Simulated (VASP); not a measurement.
A run of VASP 6.6.1 is set up as follows.

INCAR

```
PREC = Accurate ; ENCUT = 520
EDIFF = 1E-6 ; ISMEAR = 0
SIGMA = 0.05 ; LREAL = F
LASPH = T ; NELM = 100
ALGO = Normal ; ISIF = 2
LWAVE = F ; LCHARG = T
GGA = PS ; LELF = T
LVHAR = T ; NBANDS = 15
```

File KPOINTS:

```
regular mesh
0
Gamma
  4 4 4
```

POSCAR

```
AcSb
1.0
    4.2914370787      0.0000000000      0.0000000000
    0.0000000000      4.2914370787      0.0000000000
    0.0000000000      0.0000000000      4.2914370787
Ac Sb
1 1
Direct
    0.0000000000      0.0000000000      0.0000000000
    0.5000000000      0.5000000000      0.5000000000
```

Potentials or basis: VASP PAW PBE potentials, release 64 (Ac, Sb).

Launch:

```console
$ cat potpaw_PBE.64/Ac/POTCAR potpaw_PBE.64/Sb/POTCAR > POTCAR
$ mpirun -np 1 vasp_std > vasp.out
```

What does it give for the band gap on the k mesh?

Zero (bands 8 and 9 overlap by 0.25 eV).

What does it give for the pressure?

-7.2 GPa.

Caveat: the k points lie up to 0.37 Å⁻¹ apart; the PAW data sets were made with another functional, which shifts forces and pressure a little; spin-orbit coupling is left out, which moves the levels of the heavy elements.

The PBEsol single point behind this (2 atoms in its input) took 34 s of wall time on one MPI rank of Intel Xeon Platinum 8175M (Skylake/Cascade Lake). The host was shared with other jobs, which can slow a run.
